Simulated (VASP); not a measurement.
# CdF2 (Fm-3m) in VASP: a series of runs, part 2 of 2

VASP 6.6.1. The steps go on from the part before.

### Step 4. Vibrations by perturbation theory, PBE

INCAR

```
  PREC = Accurate
  ENCUT = 600
  EDIFF = 1E-8
  ISMEAR = 0
  SIGMA = 0.01
  LREAL = False
  LASPH = True
  NELM = 120
  ALGO = Normal
  ISIF = 2
  LWAVE = False
  LCHARG = True
  GGA = PE
  NBANDS = 20
  IBRION = 8
  NSW = 1
  LEPSILON = True
  GGA_COMPAT = False
```

KPOINTS

```
Automatic mesh
0
Gamma
  7 7 7
```

POSCAR

```
CdF2
1.0
    0.0000000000      2.6940000000      2.6940000000
    2.6940000000      0.0000000000      2.6940000000
    2.6940000000      2.6940000000      0.0000000000
Cd F
1 2
Direct
    0.0000000000      0.0000000000      0.0000000000
    0.7500000000      0.7500000000      0.7500000000
    0.2500000000      0.2500000000      0.2500000000
```

Potentials or basis: VASP PAW PBE potentials, release 64 (Cd, F).

Launch:

```bash
$ cat potpaw_PBE.64/Cd/POTCAR potpaw_PBE.64/F/POTCAR > POTCAR
$ mpirun -np 1 vasp_std > vasp.out
```

OUTCAR:

```text
PREC = Accurate
   ENCUT = 600
   EDIFF = 1E-8
   ISMEAR = 0
   LREAL = False
   LASPH = True
   NELM = 120
   ISIF = 2
   GGA = PE
   IBRION = 8
   NSW = 1
   LEPSILON = True

 ion  position               nearest neighbor table
   1  0.000  0.000  0.000-   2 2.33   2 2.33   2 2.33   2 2.33   3 2.33   3 2.33   3 2.33   3 2.33

   2  0.750  0.750  0.750-   1 2.33   1 2.33   1 2.33   1 2.33
   3  0.250  0.250  0.250-   1 2.33   1 2.33   1 2.33   1 2.33

  LATTYP: Found a face centered cubic cell.
 ALAT       =     5.3880000000

  Lattice vectors:

 A1 = (   0.0000000000,   2.6940000000,   2.6940000000)
 A2 = (   2.6940000000,   0.0000000000,   2.6940000000)
 A3 = (   2.6940000000,   2.6940000000,   0.0000000000)

Analysis of symmetry for initial positions (statically):
=====================================================================
 Subroutine PRICEL returns:
 Original cell was already a primitive cell.
[... 769 lines left out ...]
  2Z     0.000000    0.000000    2.925291    0.000000    0.000000   -4.949850    0.000000    0.000000    2.024559
  3X     2.925291    0.000000    0.000000    2.024559    0.000000    0.000000   -4.949850    0.000000    0.000000
  3Y     0.000000    2.925291    0.000000    0.000000    2.024559    0.000000    0.000000   -4.949850    0.000000
  3Z     0.000000    0.000000    2.925291    0.000000    0.000000    2.024559    0.000000    0.000000   -4.949850

 Eigenvectors and eigenvalues of the dynamical matrix
 ----------------------------------------------------

   1 f  =    9.472192 THz    59.515540 2PiTHz  315.958326 cm-1    39.173822 meV
             X         Y         Z           dx          dy          dz
      0.000000  0.000000  0.000000     0.000000   -0.000000   -0.000000
      4.041000  4.041000  4.041000    -0.664140   -0.242731    0.000000
      1.347000  1.347000  1.347000     0.664140    0.242731    0.000000
[... 43 lines left out ...]
   9 f/i=    0.007330 THz     0.046056 2PiTHz    0.244504 cm-1     0.030315 meV
             X         Y         Z           dx          dy          dz
      0.000000  0.000000  0.000000    -0.000000    0.000000   -0.863991
      4.041000  4.041000  4.041000    -0.000000    0.000000   -0.356033
      1.347000  1.347000  1.347000    -0.000000    0.000000   -0.356033

--------------------------------------------------------------------------------------------------------

 MACROSCOPIC STATIC DIELECTRIC TENSOR IONIC CONTRIBUTION
 ------------------------------------------------------
           4.680330     0.000000    -0.000000
           0.000000     4.680330     0.000000
          -0.000000     0.000000     4.680330
 ------------------------------------------------------

 ELASTIC MODULI CONTR FROM IONIC RELAXATION (kBar)
 Direction    XX          YY          ZZ          XY          YZ          ZX
 --------------------------------------------------------------------------------
 XX           0.0000      0.0000      0.0000      0.0000      0.0000      0.0000
 YY           0.0000      0.0000      0.0000      0.0000      0.0000      0.0000
 ZZ           0.0000      0.0000      0.0000      0.0000      0.0000      0.0000
 XY           0.0000      0.0000      0.0000    -89.9478     -0.0000     -0.0000
 YZ           0.0000      0.0000      0.0000     -0.0000    -89.9478     -0.0000
 ZX           0.0000      0.0000      0.0000     -0.0000     -0.0000    -89.9478
 --------------------------------------------------------------------------------

 PIEZOELECTRIC TENSOR IONIC CONTR  for field in x, y, z        (C/m^2)
          XX          YY          ZZ          XY          YZ          ZX
  --------------------------------------------------------------------------------
  x     0.00000     0.00000     0.00000     0.00000     0.00000     0.00000
  y     0.00000     0.00000     0.00000    -0.00000     0.00000     0.00000
  z     0.00000     0.00000     0.00000    -0.00000    -0.00000    -0.00000
```

stdout:

```text
POSCAR found type information on POSCAR CdF
 POSCAR found :  2 types and       3 ions
 scaLAPACK will be used
 LDA part: xc-table for (Slater+PW92), standard interpolation
 POSCAR, INCAR and KPOINTS ok, starting setup
 FFT: planning ... GRIDC
 FFT: planning ... GRID_SOFT
 FFT: planning ... GRID
 WAVECAR not read
 entering main loop
[... 23 lines left out ...]
  Direction:   3
 dielectric tensor                  component  3 :    -0.005     0.035     2.801
 Linear response DOF=           2
 Linear response progress:
 first order change of Fermi-energy   0.16174E-03
 force on displaced ion       1 direction 1 :  -5.878   0.000   0.000
 Born effective charge ion    1 direction 1 :   2.436   0.000   0.000
 Linear response progress:
 first order change of Fermi-energy   0.10606E-03
 force on displaced ion       2 direction 1 :  -4.950  -0.000  -0.000
 Born effective charge ion    2 direction 1 :  -1.219   0.000   0.000
 Born effective charges drift removed
 Linear response finished
```

Wall time 3 min (1 thread of Intel Xeon 6975P-C (Granite Rapids), shared host); peak memory 0.33 GiB.

Results:

* Electronic dielectric tensor (diagonal): 2.80
* Born charges (mean of the diagonal): Cd +2.44; F -1.22 e
* Highest phonon frequency at Γ, LO-TO splitting left out: 316 cm⁻¹

Phonon frequencies in cm⁻¹ (negative: imaginary):
```csv
q point,frequencies
"(0.000, 0.000, 0.000)",0 0 0 237 237 237 316 316 316
```

Electronic dielectric tensor:
```
2.80 0.00 0.00
0.00 2.80 0.00
0.00 0.00 2.80
```

Born effective charge tensors (e):
atom 1, Cd
```
2.44 0.00 0.00
0.00 2.44 0.00
0.00 0.00 2.44
```
atom 2, F
```
-1.22  0.00  0.00
 0.00 -1.22  0.00
 0.00  0.00 -1.22
```
atom 3, F
```
-1.22  0.00  0.00
 0.00 -1.22  0.00
 0.00  0.00 -1.22
```

Caveat: the cell wasn't relaxed at this level first, which shifts response properties.

### Step 5. Dielectric tensor, LDA

INCAR

```
SYSTEM = CdF2
PREC     = Accurate       ! precision mode
ENCUT    = 520            ! plane-wave cutoff, eV
EDIFF    = 1E-8           ! SCF threshold, eV
ISMEAR   = 0              ! smearing method
SIGMA    = 0.01           ! smearing width, eV
LREAL    = .False.        ! projectors in reciprocal space
LASPH    = .True.         ! aspherical terms in the spheres
NELM     = 120            ! most SCF steps
ALGO     = Normal         ! electronic algorithm
ISIF     = 2              ! what is computed and relaxed
LWAVE    = .False.        ! write WAVECAR
LCHARG   = .False.        ! write CHGCAR
GGA      = CA             ! functional
LEPSILON = .True.         ! dielectric tensor by DFPT
GGA_COMPAT= .False.
```

KPOINTS

```
regular mesh
0
Gamma
  9 9 9
  0 0 0
```

POSCAR is that of step 4.

Potentials or basis: VASP PAW LDA potentials, release 64 (Cd, F).

Launch:

```bash
$ cat potpaw_LDA.64/Cd/POTCAR potpaw_LDA.64/F/POTCAR > POTCAR
$ mpirun -np 1 vasp_std > vasp.out
```

OUTCAR:

```text
SYSTEM = CdF2
   PREC = Accurate
   ENCUT = 520
   EDIFF = 1E-8
   ISMEAR = 0
   LREAL = .False.
   LASPH = .True.
   NELM = 120
   ISIF = 2
   GGA = CA
   LEPSILON = .True.

 ion  position               nearest neighbor table
   1  0.000  0.000  0.000-   2 2.33   2 2.33   2 2.33   2 2.33   3 2.33   3 2.33   3 2.33   3 2.33

   2  0.750  0.750  0.750-   1 2.33   1 2.33   1 2.33   1 2.33
   3  0.250  0.250  0.250-   1 2.33   1 2.33   1 2.33   1 2.33

  LATTYP: Found a face centered cubic cell.
 ALAT       =     5.3880000000

  Lattice vectors:

 A1 = (   0.0000000000,   2.6940000000,   2.6940000000)
 A2 = (   2.6940000000,   0.0000000000,   2.6940000000)
 A3 = (   2.6940000000,   2.6940000000,   0.0000000000)

Analysis of symmetry for initial positions (statically):
=====================================================================
 Subroutine PRICEL returns:
 Original cell was already a primitive cell.

 Routine SETGRP: Setting up the symmetry group for a
 face centered cubic supercell.

[... 706 lines left out ...]
  ---------------------------------------------------
  free energy    TOTEN  =        -0.21386799 eV

  energy without entropy =       -0.21386799

------------------------ aborting loop because EDIFF is reached ----------------------------------------

 PIEZOELECTRIC TENSOR FIELD DIRECTION 3  (e Angst)
 -----------------------------------------------------------------------------
    -0.00004  0.00000  0.00000           ( -0.00001  0.00000  0.00000)
     0.00000 -0.00004 -0.00000           (  0.00000 -0.00001  0.00000)
     0.00000 -0.00000 -0.00043           (  0.00000  0.00000 -0.00002)

 PIEZOELECTRIC TENSOR FIELD DIRECTION 3  (C/m^2)
 -----------------------------------------------------------------------------
    -0.00002  0.00000  0.00000
     0.00000 -0.00002 -0.00000
     0.00000 -0.00000 -0.00018

 MACROSCOPIC STATIC DIELECTRIC TENSOR (including local field effects in DFT)
 ------------------------------------------------------
           2.897217    -0.000000     0.000000
          -0.000000     2.897217     0.000000
          -0.000000    -0.000000     2.897217
 ------------------------------------------------------

 PIEZOELECTRIC TENSOR (including local field effects)  for field in x, y, z        (e  Angst)
          XX          YY          ZZ          XY          YZ          ZX
  --------------------------------------------------------------------------------
  x     0.00000     0.00000     0.00000     0.00000     0.00000     0.00000
  y     0.00000     0.00000     0.00000     0.00000     0.00000     0.00000
  z     0.00000     0.00000     0.00000     0.00000     0.00000     0.00000

 PIEZOELECTRIC TENSOR (including local field effects)  for field in x, y, z        (C/m^2)
          XX          YY          ZZ          XY          YZ          ZX
  --------------------------------------------------------------------------------
  x     0.00000     0.00000     0.00000     0.00000     0.00000     0.00000
  y     0.00000     0.00000     0.00000     0.00000     0.00000     0.00000
  z     0.00000     0.00000     0.00000     0.00000     0.00000     0.00000

 BORN EFFECTIVE CHARGES (including local field effects) (in |e|, cummulative output)
 ---------------------------------------------------------------------------------
 ion    1
    1     2.43776     0.00000     0.00000
    2     0.00000     2.43776     0.00000
    3     0.00000     0.00000     2.43776
 ion    2
    1    -1.21888     0.00000     0.00000
    2     0.00000    -1.21888     0.00000
    3     0.00000     0.00000    -1.21888
 ion    3
    1    -1.21888     0.00000     0.00000
    2     0.00000    -1.21888     0.00000
    3     0.00000     0.00000    -1.21888
```

OSZICAR:

```text
N       E                     dE             d eps       ncg     rms          rms(c)
DAV:   1     0.195031711097E+03    0.19503E+03   -0.16000E+04  1238   0.156E+03
[... 13 lines left out ...]
RMM:   4    -0.212908606025E+00   -0.33698E-02   -0.44679E-03  3686   0.560E-01    0.467E-02
RMM:   5    -0.213796473675E+00   -0.88787E-03   -0.12414E-04  4056   0.969E-02    0.754E-03
RMM:   6    -0.213825596308E+00   -0.29123E-04   -0.97661E-07  4172   0.869E-03    0.324E-03
RMM:   7    -0.213867825243E+00   -0.42229E-04   -0.22463E-07  3970   0.325E-03    0.377E-04
RMM:   8    -0.213869600921E+00   -0.17757E-05    0.29795E-08  3888   0.499E-04    0.110E-04
RMM:   9    -0.213868293086E+00    0.13078E-05   -0.17324E-08  3055   0.131E-04    0.263E-05
RMM:  10    -0.213867985725E+00    0.30736E-06    0.14140E-09  1390   0.559E-05    0.927E-06
```

Run time: 1.8 min. Hardware: 1 thread of Intel Xeon 6975P-C (Granite Rapids), shared host; peak memory 0.25 GiB.

Results:

- Band gap on the k mesh: 2.83 eV, indirect (least direct gap 3.28 eV)
- Electronic dielectric tensor (diagonal): 2.90
- Born charges (mean of the diagonal): Cd +2.44; F -1.22 e

Electronic dielectric tensor:
```
2.90 0.00 0.00
0.00 2.90 0.00
0.00 0.00 2.90
```

Born effective charge tensors (e):
atom 1, Cd
```
2.44 0.00 0.00
0.00 2.44 0.00
0.00 0.00 2.44
```
atom 2, F
```
-1.22  0.00  0.00
 0.00 -1.22  0.00
 0.00  0.00 -1.22
```
atom 3, F
```
-1.22  0.00  0.00
 0.00 -1.22  0.00
 0.00  0.00 -1.22
```

### Step 6. Elastic constants, LDA

INCAR

```
SYSTEM = CdF2
ALGO     = Normal         ! electronic algorithm
EDIFF    = 1E-8           ! SCF threshold, eV
ENCUT    = 600            ! plane-wave cutoff, eV
GGA_COMPAT= .FALSE.      
IBRION   = 6              ! ionic algorithm
ISIF     = 3              ! what is computed and relaxed
ISMEAR   = 0              ! smearing method
LASPH    = .TRUE.         ! aspherical terms in the spheres
LCHARG   = .FALSE.        ! write CHGCAR
LREAL    = .FALSE.        ! projectors in reciprocal space
LWAVE    = .FALSE.        ! write WAVECAR
NELM     = 120            ! most SCF steps
NFREE    = 2            
NSW      = 1              ! ionic steps
POTIM    = 0.015          ! step
PREC     = Accurate       ! precision mode
SIGMA    = 0.01           ! smearing width, eV
```

KPOINTS

```
k-points
0
G
  7 7 7
  0 0 0
```

POSCAR is that of step 5.

Potentials or basis: VASP PAW LDA potentials, release 64 (Cd, F).

Launch:

```bash
$ cat potpaw_LDA.64/Cd/POTCAR potpaw_LDA.64/F/POTCAR > POTCAR
$ mpirun -np 1 vasp_std > vasp.out
```

Wall time 5.3 min (1 thread of Intel Xeon 6975P-C (Granite Rapids), shared host); peak memory 0.27 GiB.

Results (log left out):

| Quantity | Value |
| --- | --- |
| Elastic constants C11, C12, C44 | 176, 65, 21 GPa |
| Voigt bulk modulus | 102 GPa |
| Highest phonon frequency at Γ, LO-TO splitting left out | 295 cm⁻¹ |

Phonon frequencies in cm⁻¹ (negative: imaginary):
```
              q point                    frequencies
(0.000, 0.000, 0.000)  0 0 0 216 216 216 295 295 295
```

Elastic tensor in Voigt notation (GPa, in the Cartesian axes of the cell as first typed):
```
176  65  65   0   0   0
 65 176  65   0   0   0
 65  65 176   0   0   0
  0   0   0  21   0   0
  0   0   0   0  21   0
  0   0   0   0   0  21
```

Clamped-ion elastic tensor (GPa):
```
176  65  65   0   0   0
 65 176  65   0   0   0
 65  65 176   0   0   0
  0   0   0  24   0   0
  0   0   0   0  24   0
  0   0   0   0   0  24
```

Pressure term: the cell is under a tension of 4.9 GPa (a pressure of −4.9 GPa), the mean of the first three numbers on OUTCAR's first "in kB" line. VASP's IBRION = 6 tables leave the pressure out of the nine constants of the upper-left block (C11, C12, …, C33). This is a convention, and it matters only for a stressed cell: the moduli and the test of stability need the slopes of stress against strain, which include it. So 4.9 GPa was taken from those nine, and the others, such as C44, are unchanged. That makes C11 176 GPa in place of 181, and the Voigt bulk modulus 102 GPa in place of 107.

Caveat: the cell is under stress, which shifts elastic constants.

### Step 7. Summary

```csv
task,level,potentials or basis,k mesh,cutoff (eV),ions in elastic constants,gap on the mesh (eV)
dielectric tensor,PBEsol,"VASP PAW PBE potentials, release 64 (Cd, F)",9 × 9 × 9,520,-,2.93
vibrations by perturbation theory,LDA,"VASP PAW LDA potentials, release 64 (Cd, F)",7 × 7 × 7,600,-,-
vibrations by perturbation theory,PBE,"VASP PAW PBE potentials, release 64 (Cd, F)",7 × 7 × 7,600,-,-
dielectric tensor,LDA,"VASP PAW LDA potentials, release 64 (Cd, F)",9 × 9 × 9,520,-,2.83
elastic constants,LDA,"VASP PAW LDA potentials, release 64 (Cd, F)",7 × 7 × 7,600,relaxed,-
```

Alike in all rows: no spin polarisation; cell as given; smearing gaussian 0.01 eV.

Caveats: the cell wasn't relaxed at this level first, which shifts response properties (some runs); the PAW data sets were made with another functional, which shifts forces and pressure a little (some runs); the cell is under stress, which shifts elastic constants (some runs).

Absolute energies hang on the potentials; compare differences alone.
